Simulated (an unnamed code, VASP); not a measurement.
**TiO: VASP beside the unnamed code**

The input POSCAR:

```
TiO
1.0
    3.0309987015      0.0000000000      0.0000000000
   -1.5154993507      2.6249218743      0.0000000000
    0.0000000000      0.0000000000      3.2377000000
Ti O
1 1
Direct
    0.6666666667      0.3333333333      0.0000000000
    0.0000000000      0.0000000000      0.5000000000
```

Contents of INCAR.step1:

```
ALGO = Normal
EDIFF = 1E-4
ENCUT = 600
GGA = PE
ISMEAR = 0
LASPH = True
LCHARG = False
LREAL = False
LWAVE = True
NELM = 100
PREC = Accurate
SIGMA = 0.1
```

Contents of INCAR.step2:

```
ALGO = Normal
EDIFF = 1E-6
EDIFFG = -0.05
ENCUT = 600
IBRION = 2
ISIF = 3
ISMEAR = 0
ISTART = 1
LASPH = True
LCHARG = False
LMIXTAU = True
LREAL = False
LWAVE = False
METAGGA = R2SCAN
NELM = 100
NSW = 100
PREC = Accurate
SIGMA = 0.1
```

KPOINTS

```
k-points
0
Gamma
  6 6 6
```

Input for the unnamed code:

```yaml
crystal:
  lattice:
    - [3.0309987015, 0.0, 0.0]
    - [-1.5154993507, 2.6249218743, 0.0]
    - [0.0, 0.0, 3.2377]
  atoms:
    - { symbol: Ti, position: [0.6666666667, 0.3333333333, 0.0] }
    - { symbol: O, position: [0.0, 0.0, 0.5] }
basis:
  ecutwfc: 500
kpoints:
  mp_grid: { grid: [6, 6, 6] }
hamiltonian:
  xc: r2scan
scf:
  occupations: { method: gaussian, width: 0.1 }
output:
  forces: true
  stress: true
  eigenvalues: true
relax:
  adjacent_minimum: "off"
  f_tol: 0.05
  max_steps: 80
  cell: { stress_tol: 0.5 }
```

Alike in both runs: task relaxation of cell and atoms; functional r2SCAN; k mesh 6 × 6 × 6; occupations gaussian, width 0.1 eV; no spin polarisation.

|  | VASP | unnamed code |
| --- | --- | --- |
| version | VASP 6.6.1 | unnamed code |
| potentials or method | VASP PAW PBE potentials, release 64 (Ti_sv, O), cutoff 600 eV | scalar-relativistic, plane waves, PAW |
| valence electrons in the cell | 18 | 18 |

```csv
,VASP,unnamed code,unnamed code less VASP
"gap on the k mesh at the Fermi level, each at its own relaxed structure (eV)",none,none,-
relaxed volume (Å³/atom),9.66,9.59,-0.066
relaxed cell length with the largest relative difference (Å),2.833,2.822,-0.0106
```

VASP's potentials were made for PBE, not for r2SCAN. A gap of «none» marks a metal or a gap that the smearing closes.

The k mesh is coarse, so the values compare programs but aren't converged. Noted on VASP's run: the volume moved by over 15 %.

How long it took:

- unnamed code: 24 s of wall time on 1 thread of an AMD EPYC (Zen 3), started by `dft run input.yaml --threads 1 --pin off --max-ram 2560MiB --backend cpu --events-out ev --progress --plain --runs-dir out`.

Each time is that of a single run on a shared host, so it is rough. The unnamed code's time covers its whole relaxation, of 8 steps. The unnamed code was a development build. These times show the scale of the cost.
